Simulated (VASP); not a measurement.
Input of a VASP 6.6.1 run:

The input POSCAR:

```
Ba
1.0
    0.0000000000      2.3593771913      2.3593771913
    2.3593771913      0.0000000000      2.3593771913
    2.3593771913      2.3593771913      0.0000000000
Ba
1
Direct
    0.0000000000      0.0000000000      0.0000000000
```

INCAR.step1

```
SYSTEM = Ba
ALGO = Normal
EDIFF = 1E-4
ENCUT = 520
GGA = PE
ISMEAR = -1
LASPH = .TRUE.
LCHARG = .FALSE.
LREAL = .FALSE.
LWAVE = .TRUE.
NBANDS = 11
NELM = 80
PREC = Accurate
SIGMA = 0.1
```

Contents of INCAR.step2:

```
SYSTEM = Ba
ALGO = Normal
EDIFF = 1E-6
ENCUT = 520
ISIF = 2
ISMEAR = -1
ISTART = 1
LASPH = .TRUE.
LCHARG = .TRUE.
LELF = .TRUE.
LMIXTAU = .TRUE.
LREAL = .FALSE.
LVHAR = .TRUE.
LWAVE = .FALSE.
METAGGA = R2SCAN
NBANDS = 11
NELM = 80
PREC = Accurate
SIGMA = 0.1
```

File KPOINTS:

```
k-points
0
G
  7 7 7
  0 0 0
```

Potentials or basis: VASP PAW PBE potentials, release 64 (Ba_sv).

Command:

```console
$ cat potpaw_PBE.64/Ba_sv/POTCAR > POTCAR
$ cp INCAR.step1 INCAR
$ mpirun -np 1 vasp_std > vasp.out
$ cp INCAR.step2 INCAR
$ mpirun -np 1 vasp_std > vasp.out
```

Problem. Predict the pressure.

Solution. 25.5 GPa.

Problem. Predict the band gap on the k mesh.

Solution. Zero (bands 5 and 6 overlap by 3.01 eV).

Caveat: the cell stands under pressure; the PAW data sets were made with another functional, which shifts forces and pressure a little; spin-orbit coupling is left out, which moves the levels of the heavy elements.

Time and hardware: the r2SCAN single point behind this took 33 s on one MPI rank of Intel Xeon Platinum 8259CL (Skylake/Cascade Lake). The host was shared, so the time is rough.
